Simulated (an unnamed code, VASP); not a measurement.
## Two plane-wave programs on NaI

```
Na I
1.0
     0.00000    3.26453    3.26453
     3.26453    0.00000    3.26453
     3.26453    3.26453    0.00000
Na I
1 1
Direct
  0.00000 0.00000 0.00000
  0.50000 0.50000 0.50000
```

Alike in both runs: functional PBE; k mesh 6 × 6 × 6; occupations gaussian, width 0.02 eV; no spin polarisation.

The unnamed code relaxed the structure, and its values are those at the end. VASP's run is a single point on that final structure, the one shown.

```csv
,VASP,unnamed code
version,VASP 6.6.1,unnamed code
potentials or method,"VASP PAW PBE potentials, release 64 (Na_pv, I)","scalar-relativistic, plane waves, PAW"
plane-wave cutoff (eV),520,420
valence electrons in the cell,14,26
```

```tsv
	VASP	unnamed code	unnamed code less VASP
gap on the k mesh at the Fermi level (eV)	3.57	3.58	+0.004
least direct gap on the mesh (eV)	3.57	3.58	+0.004
pressure (GPa)	0.0	0.0	-0.02
```

VASP's potentials hold 14 valence electrons a cell and the unnamed code's 26, so a difference there can come from the potentials and not from the codes.

Spin-orbit coupling is off throughout.

How long it took:

|  | unnamed code | VASP |
| --- | --- | --- |
| wall time | 6 s | not given |
| run on | 1 thread | 1 core |
| processor | Intel Xeon at 2.7 GHz | AMD EPYC 9R45 (Zen 5) |
| launch command | `dft run input.yaml --threads 1 --pin off --max-ram 2560MiB --backend cpu --events-out ev --progress --plain --runs-dir out` | `mpirun -np 1 vasp_std > vasp.out` |

Each run was timed once on a shared host, so it is rough. The unnamed code's time covers its whole relaxation, of 4 steps. The unnamed code was a development build.
